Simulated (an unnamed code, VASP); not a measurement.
# LiNbO3 in VASP and in the unnamed code

```xyz
10
Lattice="2.5689 1.4832 4.4546 -2.5689 1.4832 4.4546 0.0000 -2.9663 4.4546" Properties=species:S:1:pos:R:3 pbc="T T T"
Li    0.0000    0.0000   10.0228
Li    0.0000    0.0000    3.3409
Nb    0.0000    0.0000    6.6819
Nb    0.0000    0.0000    0.0000
O    -0.6668    1.4832    7.7955
O    -0.9510   -1.3191    7.7955
O     1.6179   -0.1641    7.7955
O     0.9510    1.3191    5.5682
O     0.6668   -1.4832    5.5682
O    -1.6179    0.1641    5.5682
```

Change from the starting cell: z stretched by -1 %, ions relaxed.

Alike in both runs: functional PBE; k mesh 7 × 7 × 7; occupations fermi-dirac, width 0.02 eV; no spin polarisation.

The unnamed code relaxed the structure, and its values are those at the end. VASP's run is a single point on that final structure, the one shown.

```csv
,VASP,unnamed code
version,VASP 6.6.1,unnamed code
potentials or method,"VASP PAW PBE potentials, release 64 (Li_sv, Nb_sv, O)","plane-wave PAW, scalar-relativistic"
plane-wave cutoff (eV),520,420
valence electrons in the cell,68,68
```

VASP gave:

* gap on the k mesh at the Fermi level (eV): 2.65
* rms of the force components (eV/Å): 0.014

Q: What did the unnamed code give for the same quantities?

A: gap on the k mesh at the Fermi level (eV): 2.66; rms of the force components (eV/Å): 0.000.

With one functional, cell and mesh, what is left measures potentials, basis and numerics. The unnamed code's warnings: stress scf threshold loose.

Noted on VASP's run: the cutoff is under 1.25 times that of the potentials, so the pressure is a little rough.

Cost of the runs:

|  | VASP | unnamed code |
| --- | --- | --- |
| wall time | not given | 6.3 s |
| run on | 1 core | 4 threads |
| processor | Intel Xeon Platinum 8375C (Ice Lake) | Intel Xeon Platinum 8488C (Sapphire Rapids) |
| launch command | `mpirun -np 1 vasp_std > vasp.out` | `dft run input.yaml --threads 4 --pin off --max-ram 8192MiB --backend cpu --events-out ev --progress --plain --runs-dir out` |

Each run was timed once on a shared host, so it is rough. The unnamed code's time covers its whole relaxation, of 3 steps. The unnamed code was a development build.
